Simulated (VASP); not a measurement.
# Be in VASP: single point with LDA

Aim: the single point of Be with LDA.

All numbers are computed with VASP 6.6.1; they aren't measurements. Logs are shortened: lines on timing, memory, paths and dates and some standing lists are left out, and cuts for length are marked.

## Step 1: The cell of the first run

The cell holds a single atom in a box, 1 atom: a = 14.000 Å, b = 14.400 Å, c = 14.800 Å, α = 90.00°, β = 90.00°, γ = 90.00°.

## Step 2: Single point, LDA, collinear spin, zero start

INCAR

```
PREC = Accurate ; ENCUT = 520
EDIFF = 1E-6 ; ISMEAR = -1
SIGMA = 0.01 ; LREAL = F
LASPH = T ; NELM = 200
ALGO = Normal ; ISIF = 2
LWAVE = F ; LCHARG = F
ISPIN = 2 ; MAGMOM = 0.01
LORBIT = 11 ; GGA = CA
ISYM = 0 ; NBANDS = 11
GGA_COMPAT = F
```

KPOINTS

```
regular mesh
0
Gamma
  1 1 1
```

POSCAR

```
Be
1.0
   14.0000000000      0.0000000000      0.0000000000
    0.0000000000     14.4000000000      0.0000000000
    0.0000000000      0.0000000000     14.8000000000
Be
1
Direct
    0.5000000000      0.5000000000      0.5000000000
```

Potentials or basis: VASP PAW LDA potentials, release 64 (Be).

Launch:

```bash
cat potpaw_LDA.64/Be/POTCAR > POTCAR
mpirun -np 1 vasp_gam > vasp.out
```

OUTCAR:

```text
PREC = Accurate
   ENCUT = 520
   EDIFF = 1E-6
   ISMEAR = -1
   LREAL = F
   LASPH = T
   NELM = 200
   ISIF = 2
   ISPIN = 2
   LORBIT = 11
   GGA = CA
   ISYM = 0

 ion  position               nearest neighbor table
   1  0.500  0.500  0.500-

IMPORTANT INFORMATION: All symmetrisations will be switched off!
NOSYMM: (Re-)initialisation of all symmetry stuff for point group C_1.

----------------------------------------------------------------------------------------

                                     Primitive cell

  volume of cell :    2983.6800

  direct lattice vectors                    reciprocal lattice vectors
    14.000000000  0.000000000  0.000000000     0.071428571  0.000000000  0.000000000
     0.000000000 14.400000000  0.000000000     0.000000000  0.069444444  0.000000000
     0.000000000  0.000000000 14.800000000     0.000000000  0.000000000  0.067567568

  length of vectors
    14.000000000 14.400000000 14.800000000     0.071428571  0.069444444  0.067567568

  position of ions in fractional coordinates (direct lattice)
     0.500000000  0.500000000  0.500000000

  ion indices of the primitive-cell ions
   primitive index   ion index
                 1           1

----------------------------------------------------------------------------------------

 KPOINTS: regular mesh

Automatic generation of k-mesh.
 Grid dimensions read from file:
 generate k-points for:    1    1    1

 Generating k-lattice:

  Cartesian coordinates                     Fractional coordinates (reciprocal lattice)
     0.071428571  0.000000000  0.000000000     1.000000000  0.000000000  0.000000000
     0.000000000  0.069444444  0.000000000     0.000000000  1.000000000  0.000000000
     0.000000000  0.000000000  0.067567568     0.000000000  0.000000000  1.000000000

  Length of vectors
     0.071428571  0.069444444  0.067567568

  Shift w.r.t. Gamma in fractional coordinates (k-lattice)
     0.000000000  0.000000000  0.000000000

 Subroutine IBZKPT returns following result:
 ===========================================

 Found      1 irreducible k-points:

 Following reciprocal coordinates:
            Coordinates               Weight
  0.000000  0.000000  0.000000      1.000000
   k-points           NKPTS =      1   k-points in BZ     NKDIM =      1   number of bands    NBANDS=     11
   number of dos      NEDOS =    301   number of ions     NIONS =      1
   total plane-waves  NPLWV = ******
   dimension x,y,z NGX =   108 NGY =  108 NGZ =  112
   dimension x,y,z NGXF=   216 NGYF=  216 NGZF=  224
   ions per type =               1
   NGX,Y,Z   is equivalent  to a cutoff of  12.82, 12.47, 12.58 a.u.
   NGXF,Y,Z  is equivalent  to a cutoff of  25.65, 24.94, 25.16 a.u.
 SYSTEM =  unknown system
   PREC   = accura    normal or accurate (medium, high low for compatibility)
   ISTART =      0    job   : 0-new  1-cont  2-samecut
   ICHARG =      2    charge: 1-file 2-atom 10-const
   ISPIN  =      2    spin polarized calculation?
   LNONCOLLINEAR =      F non collinear calculations
   LSORBIT =      F    spin-orbit coupling
   LASPH  =      T    aspherical Exc in radial PAW
   ENCUT  =  520.0 eV  38.22 Ry    6.18 a.u.  26.03 26.77 27.52*2*pi/ulx,y,z
   NELM   =    200;   NELMIN=  2; NELMDL= -5     # of ELM steps
   EDIFF  = 0.1E-05   stopping-criterion for ELM
   LREAL  =      F    real-space projection
   EDIFFG = 0.1E-04   stopping-criterion for IOM
   NSW    =      0    number of steps for IOM
   IBRION =     -1    ionic relax: 0-MD 1-quasi-New 2-CG
   NFREE  =      0    steps in history (QN), initial steepest desc. (CG)
   ISIF   =      2    stress and relaxation
   ISYM   =      0    0-nonsym 1-usesym 2-fastsym
   POTIM  = 0.5000    time-step for ionic-motion
   TEBEG  =    0.0;   TEEND  =   0.0 temperature during run
   PSTRESS=    0.0 pullay stress
   NELECT =       2.0000    total number of electrons
   NUPDOWN=      -1.0000    fix difference up-down
   EMIN   =  10.00;   EMAX   =-10.00  energy-range for DOS
   EFERMI =   0.00;   METHOD = LEGACY
   ISMEAR =    -1;   SIGMA  =   0.01  broadening in eV -4-tet -1-fermi 0-gaus
   EFERMI_NEDOS =   21; number of points for ismear=-14 and -15
   IALGO  =     38    algorithm
   IMIX   =      4    mixing-type and parameters
     AMIX     =   0.40;   BMIX     =  1.00
     AMIX_MAG =   1.60;   BMIX_MAG =  1.00
  volume/ion in A,a.u.               =    2983.68     20134.87
  Fermi-wavevector in a.u.,A,eV,Ry     =   0.143274  0.270749  0.279293  0.020527
  Thomas-Fermi vector in A             =   0.807119
   LORBIT       =     11    0 simple, 1 ext, 2 COOP (PROOUT), +10 PAW based schemes
   GGA     = CA    functional components
   LHFCALC =     F    Hartree Fock is set to
   AEXX    =    0.0000 exact exchange contribution
   IVDW    =     0    specifies the selected vdW correction
   LEPSILON=     F    determine dielectric tensor
   LRPA    =     F    only Hartree local field effects (RPA)
 spin polarized calculation
  energy-cutoff  :      520.00
  volume of cell :     2983.68
 maximum number of plane-waves:     40220
 NGX is ok and might be reduce to   108

 number of electron       2.0000000 magnetization       0.0000530

 Free energy of the ion-electron system (eV)
  ---------------------------------------------------
  ext. energy  EPLUGINS =         0.00000000
  ---------------------------------------------------
  free energy    TOTEN  =         0.00897972 eV

  energy without entropy =        0.00897972  energy(sigma->0) =        0.00897972

 E-fermi :  -5.3241     XC(G=0):  -0.3005

 val. band max:       -5.5614177365   @ k =   0.0000   0.0000   0.0000
 cond. band min:      -2.0609077783   @ k =   0.0000   0.0000   0.0000
 fundamental gap:      3.5005099582
 Fermi energy:        -5.3240822881

 spin component 1

 k-point     1 :       0.0000    0.0000    0.0000
  band No.  band energies     occupation
      1      -5.5614      1.00000
      2      -2.0609      0.00000
      3      -2.0608      0.00000
      4      -2.0607      0.00000
      5      -0.1227      0.00000
      6       0.5864      0.00000
      7       0.6053      0.00000
      8       0.6198      0.00000
      9       0.6427      0.00000
     10       0.6631      0.00000
     11       0.6835      0.00000
 Fermi energy:        -5.3240822881

 spin component 2

 k-point     1 :       0.0000    0.0000    0.0000
  band No.  band energies     occupation
      1      -5.5614      1.00000
      2      -2.0609      0.00000
      3      -2.0608      0.00000
      4      -2.0607      0.00000
      5      -0.1226      0.00000
      6       0.5858      0.00000
      7       0.6055      0.00000
      8       0.6194      0.00000
      9       0.6430      0.00000
     10       0.6638      0.00000
     11       0.6837      0.00000

------------------------ aborting loop because EDIFF is reached ----------------------------------------

  FORCE on cell =-STRESS in cart. coord.  units (eV):
  Direction    XX          YY          ZZ          XY          YZ          ZX
  --------------------------------------------------------------------------------------
  -------------------------------------------------------------------------------------
  Total       -0.0002645     -0.0001906     -0.0001765     -0.0000001     -0.0000001      0.0000000
  in kB       -0.0001420     -0.0001023     -0.0000948     -0.0000001     -0.0000000      0.0000000
  external PRESSURE =      -0.0001130 kB  Pullay stress =       0.0000000 kB

 VOLUME and BASIS-vectors are now :
 -----------------------------------------------------------------------------
  energy-cutoff  :      520.00
  volume of cell :     2983.68
      direct lattice vectors                 reciprocal lattice vectors
    14.000000000  0.000000000  0.000000000     0.071428571  0.000000000  0.000000000
     0.000000000 14.400000000  0.000000000     0.000000000  0.069444444  0.000000000
     0.000000000  0.000000000 14.800000000     0.000000000  0.000000000  0.067567568

 POSITION                                       TOTAL-FORCE (eV/Angst)
 -----------------------------------------------------------------------------------
      7.00000      7.20000      7.40000         0.000000     -0.000000      0.000000
 -----------------------------------------------------------------------------------
    total drift:                                0.000000     -0.000000      0.000000

  FREE ENERGIE OF THE ION-ELECTRON SYSTEM (eV)
  ---------------------------------------------------
  free  energy   TOTEN  =         0.0089797231 eV

  energy  without entropy=        0.0089797232  energy(sigma->0) =        0.00897972

 total charge

# of ion       s       p       d       tot
------------------------------------------
    1        0.665   0.000   0.000   0.665

 magnetization (x)

# of ion       s       p       d       tot
------------------------------------------
    1       -0.000   0.000   0.000  -0.000
```

Run time: 1.9 min. Hardware: 1 thread of Intel Xeon 8481C, shared host; peak memory 1.5 GiB.

Results:

| Property | Result |
| --- | --- |
| Free energy | 0.0090 eV |
| Pressure | 0.0 GPa |
| Band gap on the k mesh | 3.50 eV |
| Net moment | 0.00 μB per cell |
| Valence electrons inside the program's atomic spheres | Be 0.67 |
